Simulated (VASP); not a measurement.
A run of VASP 6.6.1:

INCAR

```
PREC = Accurate
ENCUT = 600
EDIFF = 1E-6
ISMEAR = 0
SIGMA = 0.01
LREAL = False
LASPH = True
NELM = 120
ALGO = Normal
ISIF = 2
LWAVE = False
LCHARG = True
GGA = PE
LELF = True
LVHAR = True
NBANDS = 27
GGA_COMPAT = False
```

The input KPOINTS:

```
regular mesh
0
Gamma
  6 6 6
```

The input POSCAR:

```
BaHfO3
1.0
    4.1203728680      0.0000000000      0.0000000000
    0.0000000000      4.1203728680      0.0000000000
    0.0000000000      0.0000000000      4.1203728680
Ba Hf O
1 1 3
Direct
    0.0000000000      0.0000000000      0.0000000000
    0.5000000000      0.5000000000      0.5000000000
    0.5000000000      0.5000000000      0.0000000000
    0.5000000000      0.0000000000      0.5000000000
    0.0000000000      0.5000000000      0.5000000000
```

Potentials or basis: VASP PAW PBE potentials, release 64 (Ba_sv, Hf_pv, O).

The run is started by

```sh
$ cat potpaw_PBE.64/Ba_sv/POTCAR potpaw_PBE.64/Hf_pv/POTCAR potpaw_PBE.64/O/POTCAR > POTCAR
$ mpirun -np 1 vasp_std > vasp.out
```

Hardware: 1 thread of Intel Xeon 8481C (shared host).

Q: How long does it take, and how much memory?

A: Run time: 61 s on 1 thread of Intel Xeon 8481C (shared host), peak memory 0.23 GiB. Counts: scf iterations 14, k points 20.
